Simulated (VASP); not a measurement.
Wanted: the native input for a VASP 6.6.1 run.

- Task: single point
- Functional: PBE
- Potentials or basis: VASP PAW PBE potentials, release 64 (Si, Mo_sv)
- Cutoff: 400 eV
- k mesh: 12 × 12 × 1
- Occupations: methfessel-paxton, width 0.1 eV
- Spin: no spin polarisation
- Dipole correction: yes
- Further INCAR settings: ALGO = Normal; EDIFF = 1e-06; NBANDS = 43; NELMDL = -8

The structure of Si2Mo lies in POSCAR:

```
Si2Mo
1.0
    3.2165956257      0.0000000000      0.0000000000
    0.0000000000      3.2165956257      0.0000000000
    0.0000000000      0.0000000000     24.4739008599
Si Mo
6 3
Direct
    0.0000000000      0.0000000000      0.2903895013
    0.0000000000      1.0000000000      0.3929561353
    0.5000000000      0.5000000000      0.4464078875
    0.5000000000      0.5000000000      0.5535934620
    0.0000000000      0.0000000000      0.6070452595
    0.0000000000      0.0000000000      0.7096118343
    0.5000000000      0.5000000000      0.3401949138
    0.0000000000      0.0000000000      0.5000006497
    0.5000000000      0.5000000000      0.6598065365
```

The input as run:

INCAR

```
ALGO = Normal
DIPOL = 0.5 0.5 0.500
EDIFF = 1E-6
ENCUT = 400
GGA = PE
GGA_COMPAT = F
IDIPOL = 3
ISIF = 2
ISMEAR = 1
LASPH = T
LCHARG = F
LDIPOL = T
LREAL = F
LWAVE = F
NBANDS = 43
NELM = 120
NELMDL = -8
PREC = Accurate
SIGMA = 0.1
```

KPOINTS

```
k-points
0
Gamma
  12 12 1
```

Potentials or basis: VASP PAW PBE potentials, release 64 (Si, Mo_sv).

Launch:

```sh
$ cat potpaw_PBE.64/Si/POTCAR potpaw_PBE.64/Mo_sv/POTCAR > POTCAR
$ mpirun -np 1 vasp_std > vasp.out
```

Results of the run:

The largest force is 0.008 eV/Å and the band gap on the k mesh is zero (bands 33 and 34 overlap by 0.82 eV).

Run time: 6.5 min on 1 thread of Intel Xeon 8481C (shared host), peak memory 0.37 GiB.
